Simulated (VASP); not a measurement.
A run of VASP 6.6.1:

File INCAR:

```
SYSTEM = AlBH6
PREC = Accurate ; ENCUT = 600
EDIFF = 1E-6 ; ISMEAR = -1
SIGMA = 0.05 ; LREAL = .FALSE.
LASPH = .TRUE. ; NELM = 80
ALGO = Normal ; ISIF = 3
LWAVE = .FALSE. ; LCHARG = .FALSE.
GGA = PS ; IBRION = 2
NSW = 100 ; EDIFFG = -0.01
```

Contents of KPOINTS:

```
Automatic mesh
0
G
  6 6 6
  0 0 0
```

File POSCAR:

```
AlBH6
1.0
    4.0835138639      0.0792293877     -0.0267635841
    2.0214886713      3.4737582044      0.0719348656
    0.0346101306      2.1878598057      3.6289716743
Al B H
1 1 6
Direct
   -0.0051182792      0.0401185008      0.0223230766
    0.5249959103     -0.0537504206      0.5560321393
    0.6531866416      0.8781744016      0.2220108574
    0.2928659570      0.0760616398      0.7446230480
    0.4877189428      0.6345156068      0.6399221754
    0.4344273159      0.3946915994      0.3335674742
    0.1788187197      0.1087630558      0.2889046045
    0.8245340216      0.8684233992      0.7074062903
```

Potentials or basis: VASP PAW PBE potentials, release 64 (Al, B, H).

The run is started by

```bash
$ cat potpaw_PBE.64/Al/POTCAR potpaw_PBE.64/B/POTCAR potpaw_PBE.64/H/POTCAR > POTCAR
$ mpirun -np 1 vasp_std > vasp.out
```

Hardware: 1 thread of Intel(R) Xeon(R) 6975P-C (Granite Rapids) (shared host).

Q: Estimate the wall time of this run.

A: It took 16 min on 1 thread of Intel(R) Xeon(R) 6975P-C (Granite Rapids), with other jobs on the host, peak memory 0.25 GiB. Counts: scf iterations 141, k points 112, ion steps 28.
